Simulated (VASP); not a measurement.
# Ta (P6_3/mmc) in VASP: further runs

Ta is run at these levels: PBEsol, PBE; tasks: elastic constants, vibrations by perturbation theory.

Program: VASP 6.6.1. These are calculated values, not measurements. Logs are shortened: lines on timing, memory, paths and dates and some standing lists are left out, and cuts for length are marked.

### Step 1. The cell of the first run

It takes space group P6_3/mmc (No. 194, hexagonal). The conventional cell has a = 2.900 Å, b = 2.900 Å, c = 5.166 Å, α = 90.00°, β = 90.00°, γ = 120.00°. Within 3.8 Å of Ta (site symmetry -6m2) lie 12 Ta at 2.90 to 3.08 Å.

### Step 2. Elastic constants, PBEsol

INCAR

```
SYSTEM = Ta
PREC = Accurate
ENCUT = 600
EDIFF = 1E-8
ISMEAR = -1
SIGMA = 0.05
LREAL = .False.
LASPH = .True.
NELM = 100
ALGO = Normal
ISIF = 3
LWAVE = .False.
LCHARG = .True.
GGA = PS
NBANDS = 18
IBRION = 6
NFREE = 2
POTIM = 0.015
NSW = 1
```

KPOINTS

```
Automatic mesh
0
Gamma
  8 8 4
  0 0 0
```

POSCAR

```
Ta
1.0
    2.9003720726      0.0000000000      0.0000000000
   -1.4501860363      2.5117958953      0.0000000000
    0.0000000000      0.0000000000      5.1662740000
Ta
2
Direct
    0.3333333333      0.6666666667      0.2500000000
    0.6666666667      0.3333333333      0.7500000000
```

Potentials or basis: VASP PAW PBE potentials, release 64 (Ta_pv).

Run with:

```bash
cat potpaw_PBE.64/Ta_pv/POTCAR > POTCAR
mpirun -np 1 vasp_std > vasp.out
```

OUTCAR:

```text
SYSTEM = Ta
   PREC = Accurate
   ENCUT = 600
   EDIFF = 1E-8
   ISMEAR = -1
   LREAL = .False.
   LASPH = .True.
   NELM = 100
   ISIF = 3
   GGA = PS
   IBRION = 6
   NFREE = 2
   POTIM = 0.015
   NSW = 1

 ion  position               nearest neighbor table
   1  0.333  0.667  0.250-   2 3.08   2 3.08   2 3.08   2 3.08   2 3.08   2 3.08
   2  0.667  0.333  0.750-   1 3.08   1 3.08   1 3.08   1 3.08   1 3.08   1 3.08

  LATTYP: Found a hexagonal cell.
 ALAT       =     2.9003720726
 C/A-ratio  =     1.7812452577

  Lattice vectors:

 A1 = (   2.9003720726,   0.0000000000,   0.0000000000)
 A2 = (  -1.4501860363,   2.5117958953,   0.0000000000)
 A3 = (   0.0000000000,   0.0000000000,   5.1662740000)

Analysis of symmetry for initial positions (statically):
=====================================================================
 Subroutine PRICEL returns:
 Original cell was already a primitive cell.

 Routine SETGRP: Setting up the symmetry group for a
 hexagonal supercell.

 Subroutine GETGRP returns: Found 24 space group operations
 (whereof 12 operations were pure point group operations)
 out of a pool of 24 trial point group operations.

The static configuration has the point symmetry D_3d.
 The point group associated with its full space group is D_6h.

Analysis of symmetry for dynamics (positions and initial velocities):
=====================================================================
 Subroutine PRICEL returns:
 Original cell was already a primitive cell.

 Routine SETGRP: Setting up the symmetry group for a
 hexagonal supercell.

 Subroutine GETGRP returns: Found 24 space group operations
 (whereof 12 operations were pure point group operations)
 out of a pool of 24 trial point group operations.

The dynamic configuration has the point symmetry D_3d.
 The point group associated with its full space group is D_6h.

[... 855 lines left out ...]
  Direction    XX          YY          ZZ          XY          YZ          ZX
  --------------------------------------------------------------------------------------
  -------------------------------------------------------------------------------------
  Total       -1.6727150     -1.6727150     -1.5866867      0.0000000      0.0000000      0.0000000
  in kB      -71.2060723    -71.2060723    -67.5439225      0.0000000      0.0000000      0.0000000
  external PRESSURE =     -69.9853557 kB  Pullay stress =       0.0000000 kB
[... 17 lines left out ...]
  FREE ENERGIE OF THE ION-ELECTRON SYSTEM (eV)
  ---------------------------------------------------
  free  energy   TOTEN  =       -24.5135693236 eV

  energy  without entropy=      -24.4965074416  energy(sigma->0) =      -24.50503838

 INTERNAL STRAIN TENSORS FROM STRAINED CELLS
 ============================================

 INTERNAL STRAIN TENSOR FOR ION    1 for displacements in x,y,z  (eV/Angst):
          X           Y           Z          XY          YZ          ZX
  --------------------------------------------------------------------------------
  x    -0.00000    -0.00000     0.00000    -2.72928    -0.00000    -0.00000
  y    -2.68805     2.77361     0.00000     0.00010    -0.00006     0.00029
  z     0.00000     0.00000     0.00000     0.00000     0.01230     0.00000

 INTERNAL STRAIN TENSORS FROM DISPLACED ATOMS
 ============================================

 INTERNAL STRAIN TENSOR FOR ION    1 for displacements in x,y,z  (eV/Angst):
          X           Y           Z          XY          YZ          ZX
  --------------------------------------------------------------------------------
  x     0.00000     0.00000     0.00000    -2.82855     0.00000     0.00000
  y    -2.82855     2.82855    -0.00000     0.00000     0.00000     0.00000
  z     0.00000     0.00000    -0.00000     0.00000     0.00000     0.00000

 INTERNAL STRAIN TENSOR FOR ION    2 for displacements in x,y,z  (eV/Angst):
          X           Y           Z          XY          YZ          ZX
  --------------------------------------------------------------------------------
  x     0.00000     0.00000     0.00000     2.82855     0.00000     0.00000
  y     2.82855    -2.82855     0.00000     0.00000     0.00000     0.00000
  z     0.00000    -0.00000     0.00000     0.00000    -0.00000     0.00000

 Eigenvectors and eigenvalues of the dynamical matrix
 ----------------------------------------------------

   1 f  =    5.389670 THz    33.864297 2PiTHz  179.780048 cm-1    22.289875 meV
             X         Y         Z           dx          dy          dz
     -0.000000  1.674531  1.291568     0.000000    0.000000   -0.707107
      1.450186  0.837265  3.874705     0.000000    0.000000    0.707107

   2 f  =    0.000000 THz     0.000000 2PiTHz    0.000001 cm-1     0.000000 meV
             X         Y         Z           dx          dy          dz
     -0.000000  1.674531  1.291568    -0.282981   -0.648014    0.000000
      1.450186  0.837265  3.874705    -0.282981   -0.648014    0.000000

   3 f/i=    0.000000 THz     0.000000 2PiTHz    0.000000 cm-1     0.000000 meV
             X         Y         Z           dx          dy          dz
     -0.000000  1.674531  1.291568     0.648014   -0.282981    0.000000
      1.450186  0.837265  3.874705     0.648014   -0.282981    0.000000
[... 11 lines left out ...]
   6 f/i=    1.912604 THz    12.017246 2PiTHz   63.797608 cm-1     7.909892 meV
             X         Y         Z           dx          dy          dz
     -0.000000  1.674531  1.291568    -0.000034   -0.707107    0.000000
      1.450186  0.837265  3.874705     0.000034    0.707107    0.000000

--------------------------------------------------------------------------------------------------------

 ELASTIC MODULI CONTR FROM IONIC RELAXATION (kBar)
 Direction    XX          YY          ZZ          XY          YZ          ZX
 --------------------------------------------------------------------------------
 XX          -0.0000      0.0000      0.0000      0.0000     -0.0000      0.0000
 YY           0.0000     -0.0000     -0.0000      0.0000      0.0000      0.0000
 ZZ           0.0000     -0.0000     -0.0000      0.0000      0.0000      0.0000
 XY           0.0000      0.0000      0.0000      0.0000      0.0000      0.0000
 YZ          -0.0000      0.0000      0.0000      0.0000     -0.0000      0.0000
 ZX           0.0000      0.0000      0.0000      0.0000      0.0000      0.0000
 --------------------------------------------------------------------------------

 TOTAL ELASTIC MODULI (kBar)
 Direction    XX          YY          ZZ          XY          YZ          ZX
 --------------------------------------------------------------------------------
 XX        2839.4489   1987.5254   1122.5087      0.0000     -0.0000     -0.0000
 YY        1987.5254   2839.4489   1122.5087      0.0000      0.0000     -0.0000
 ZZ        1122.5087   1122.5087   2655.5211      0.0000      0.0000      0.0000
 XY           0.0000     -0.0000      0.0000    425.9617      0.0000     -0.0000
 YZ          -0.0000      0.0000      0.0000      0.0000   -408.4658      0.0000
 ZX          -0.0000     -0.0000      0.0000     -0.0000      0.0000   -408.4663
 --------------------------------------------------------------------------------
```

OSZICAR:

```text
N       E                     dE             d eps       ncg     rms          rms(c)
DAV:   1     0.178468428468E+03    0.17847E+03   -0.13842E+04  1080   0.140E+03
DAV:   2    -0.210756016616E+02   -0.19954E+03   -0.19640E+03  1330   0.379E+02
DAV:   3    -0.255116096176E+02   -0.44360E+01   -0.43197E+01  1298   0.517E+01
DAV:   4    -0.255497362403E+02   -0.38127E-01   -0.38077E-01  1208   0.480E+00
[... 211 lines left out ...]
DAV:   5    -0.245135692093E+02    0.19622E-04   -0.45448E-05  1404   0.621E-02    0.275E-03
DAV:   6    -0.245135693571E+02   -0.14775E-06   -0.38541E-06  1348   0.177E-02    0.751E-04
DAV:   7    -0.245135693371E+02    0.20018E-07   -0.10589E-07  1450   0.228E-03    0.402E-04
DAV:   8    -0.245135693256E+02    0.11412E-07   -0.12279E-08   936   0.921E-04    0.113E-04
DAV:   9    -0.245135693236E+02    0.19977E-08   -0.22604E-09   654   0.413E-04
  17 F= -.24513569E+02 E0= -.24505038E+02  d E =-.170619E-01
```

Run time: 9.4 min. Hardware: 1 thread of Intel Xeon 6975P-C, shared host; peak memory 0.27 GiB.

What came out:

| Item | Value |
| --- | --- |
| Voigt bulk modulus | 180 GPa |
| Highest phonon frequency at Γ | 180 cm⁻¹ |
| Most unstable mode | 64i cm⁻¹ |

Phonon frequencies in cm⁻¹ (negative: imaginary):
```
              q point        frequencies
(0.000, 0.000, 0.000)  -64 -64 0 0 0 180
```

Elastic tensor in Voigt notation (GPa, in the Cartesian axes of the cell as first typed):
```
277 192 105   0   0   0
192 277 105   0   0   0
105 105 259   0   0   0
  0   0   0 -41   0   0
  0   0   0   0 -41   0
  0   0   0   0   0  43
```

Clamped-ion elastic tensor (GPa):
```
277 192 105   0   0   0
192 277 105   0   0   0
105 105 259   0   0   0
  0   0   0 -41   0   0
  0   0   0   0 -41   0
  0   0   0   0   0  43
```

Note on the elastic constants: the cell is under a tension of 7.0 GPa (a pressure of −7.0 GPa), the mean of the first three numbers on the first "in kB" line of OUTCAR. That line isn't among those quoted here. By the convention of its IBRION = 6 tables, VASP leaves the pressure out of the nine constants of the upper-left block (C11, C12, …, C33). The slopes of stress against strain, which give the moduli and decide stability, include it. So 7.0 GPa was taken from those nine, and the others, such as C44, are unchanged. That makes C11 277 GPa in place of 284, and the Voigt bulk modulus 180 GPa in place of 187. The table in the OUTCAR excerpt is as VASP printed it.

Caveat: the cell is under stress, which shifts elastic constants; some modes are imaginary; the elastic tensor has a negative eigenvalue, so either the cell is unstable as it stands or the mesh is too thin; the PAW data sets were made with another functional, which shifts forces and pressure a little; spin-orbit coupling is left out, which moves the levels of the heavy elements.

### Step 3. Vibrations by perturbation theory, PBE

INCAR

```
PREC     = Accurate       # precision mode
ENCUT    = 520            # plane-wave cutoff, eV
EDIFF    = 1E-8           # SCF threshold, eV
ISMEAR   = -1             # smearing method
SIGMA    = 0.05           # smearing width, eV
LREAL    = F              # projectors in reciprocal space
LASPH    = T              # aspherical terms in the spheres
NELM     = 60             # most SCF steps
ALGO     = Fast           # electronic algorithm
ISIF     = 2              # what is computed and relaxed
LWAVE    = F              # write WAVECAR
LCHARG   = F              # write CHGCAR
GGA      = PE             # functional
NBANDS   = 18             # bands
IBRION   = 8              # ionic algorithm
NSW      = 1              # ionic steps
```

KPOINTS

```
regular mesh
0
Gamma
  10 10 6
```

POSCAR is that of step 2.

Potentials or basis: VASP PAW PBE potentials, release 64 (Ta_pv).

Run with:

```bash
cat potpaw_PBE.64/Ta_pv/POTCAR > POTCAR
mpirun -np 1 vasp_std > vasp.out
```

OUTCAR:

```text
PREC = Accurate
   ENCUT = 520
   EDIFF = 1E-8
   ISMEAR = -1
   LREAL = F
   LASPH = T
   NELM = 60
   ISIF = 2
   GGA = PE
   IBRION = 8
   NSW = 1

 ion  position               nearest neighbor table
   1  0.333  0.667  0.250-   2 3.08   2 3.08   2 3.08   2 3.08   2 3.08   2 3.08
   2  0.667  0.333  0.750-   1 3.08   1 3.08   1 3.08   1 3.08   1 3.08   1 3.08

  LATTYP: Found a hexagonal cell.
 ALAT       =     2.9003720726
 C/A-ratio  =     1.7812452577

  Lattice vectors:

 A1 = (   2.9003720726,   0.0000000000,   0.0000000000)
 A2 = (  -1.4501860363,   2.5117958953,   0.0000000000)
 A3 = (   0.0000000000,   0.0000000000,   5.1662740000)

Analysis of symmetry for initial positions (statically):
=====================================================================
 Subroutine PRICEL returns:
 Original cell was already a primitive cell.

 Routine SETGRP: Setting up the symmetry group for a
 hexagonal supercell.

 Subroutine GETGRP returns: Found 24 space group operations
 (whereof 12 operations were pure point group operations)
 out of a pool of 24 trial point group operations.

The static configuration has the point symmetry D_3d.
 The point group associated with its full space group is D_6h.

Analysis of symmetry for dynamics (positions and initial velocities):
=====================================================================
 Subroutine PRICEL returns:
 Original cell was already a primitive cell.

 Routine SETGRP: Setting up the symmetry group for a
 hexagonal supercell.

[... 692 lines left out ...]
 -----------------------------------------------------------------------------------
    total drift:                               -0.000000      0.000000     -0.000000

  FREE ENERGIE OF THE ION-ELECTRON SYSTEM (eV)
  ---------------------------------------------------
  free  energy   TOTEN  =       -23.0730538805 eV

  energy  without entropy=      -23.0507455826  energy(sigma->0) =      -23.06189973

[... ionic steps 2 to 3 ...]

--------------------------------------- Ionic step        4  -------------------------------------------

------------------------ aborting loop because EDIFF is reached ----------------------------------------

[... ionic steps 5 to 5 ...]

--------------------------------------- Ionic step        6  -------------------------------------------

 Free energy of the ion-electron system (eV)
  ---------------------------------------------------
  ---------------------------------------------------
  free energy    TOTEN  =        -0.22663590 eV

  energy without entropy =       -0.22663590

------------------------ aborting loop because EDIFF is reached ----------------------------------------

 INTERNAL STRAIN TENSOR  FOR ION    1  DIRECTION 3   (eV/Angst):
 -----------------------------------------------------------------------------
     0.01279  0.00000 -0.00000
     0.00000  0.01279 -0.00000
    -0.00000  0.00000 -0.02269

 INTERNAL STRAIN TENSOR FOR ION    2 for displacements in x,y,z  (eV/Angst):
          X           Y           Z          XY          YZ          ZX
  --------------------------------------------------------------------------------
  x     0.00000     0.00000     0.00000     5.46699     0.00000     0.00000
  y     5.46699    -5.46699     0.00000     0.00000     0.00000     0.00000
  z     0.00000     0.00000     0.00000     0.00000     0.00000     0.00000

 SECOND DERIVATIVES (NOT SYMMETRIZED)
 ------------------------------------
               1X          1Y          1Z          2X          2Y          2Z
  1X     1.614022   -0.000000    0.000000   -1.614022    0.000000    0.000000
  1Y     0.000000    1.614022    0.000000   -0.000000   -1.614022    0.000000
  1Z     0.000000   -0.000000  -11.103225   -0.000000    0.000000   11.103225
  2X    -1.614022    0.000000    0.000000    1.614022   -0.000000    0.000000
  2Y    -0.000000   -1.614022    0.000000    0.000000    1.614022    0.000000
  2Z    -0.000000    0.000000   11.103225    0.000000   -0.000000  -11.103225

 Eigenvectors and eigenvalues of the dynamical matrix
 ----------------------------------------------------

   1 f  =    5.476630 THz    34.410682 2PiTHz  182.680717 cm-1    22.649512 meV
             X         Y         Z           dx          dy          dz
     -0.000000  1.674531  1.291568    -0.000000    0.000000   -0.707107
      1.450186  0.837265  3.874705    -0.000000    0.000000    0.707107
[... 21 lines left out ...]
   6 f/i=    2.088063 THz    13.119686 2PiTHz   69.650278 cm-1     8.635530 meV
             X         Y         Z           dx          dy          dz
     -0.000000  1.674531  1.291568     0.000025    0.707107   -0.000000
      1.450186  0.837265  3.874705    -0.000025   -0.707107   -0.000000

--------------------------------------------------------------------------------------------------------

 ELASTIC MODULI CONTR FROM IONIC RELAXATION (kBar)
 Direction    XX          YY          ZZ          XY          YZ          ZX
 --------------------------------------------------------------------------------
 XX          -0.0000      0.0000     -0.0000     -0.0000      0.0000      0.0000
 YY           0.0000     -0.0000      0.0000      0.0000     -0.0000      0.0000
 ZZ          -0.0000      0.0000     -0.0000     -0.0000      0.0000      0.0000
 XY          -0.0000      0.0000     -0.0000     -0.0000      0.0000      0.0000
 YZ           0.0000     -0.0000      0.0000      0.0000     -0.0000      0.0000
 ZX           0.0000      0.0000      0.0000      0.0000      0.0000      0.0000
 --------------------------------------------------------------------------------
```

stdout:

```text
POSCAR found type information on POSCAR Ta
 POSCAR found :  1 types and       2 ions
 scaLAPACK will be used
 LDA part: xc-table for (Slater+PW92), standard interpolation
 POSCAR, INCAR and KPOINTS ok, starting setup
 FFT: planning ... GRIDC
 FFT: planning ... GRID_SOFT
 FFT: planning ... GRID
 WAVECAR not read
 entering main loop
 Linear response reoptimize wavefunctions to high precision
 Linear response DOF=           2
 Linear response progress:
 first order change of Fermi-energy  -0.22029E-04
 force on displaced ion       1 direction 1 :   1.614   0.000   0.000
 Linear response progress:
 first order change of Fermi-energy  -0.58761E-04
 force on displaced ion       1 direction 3 :   0.000  -0.000 -11.103
 Linear response finished
```

It took 3.9 min on 1 thread of Intel Xeon Platinum 8488C (Sapphire Rapids), shared host; peak memory 0.38 GiB.

What came out:

```
Highest phonon frequency at Γ : 183 cm⁻¹
Most unstable mode            : 70i cm⁻¹
```

Phonon frequencies in cm⁻¹ (negative: imaginary):
| q point | frequencies |
| --- | --- |
| (0.000, 0.000, 0.000) | -70 -70 0 0 0 183 |

Caveat: some modes are imaginary; spin-orbit coupling is left out, which moves the levels of the heavy elements.
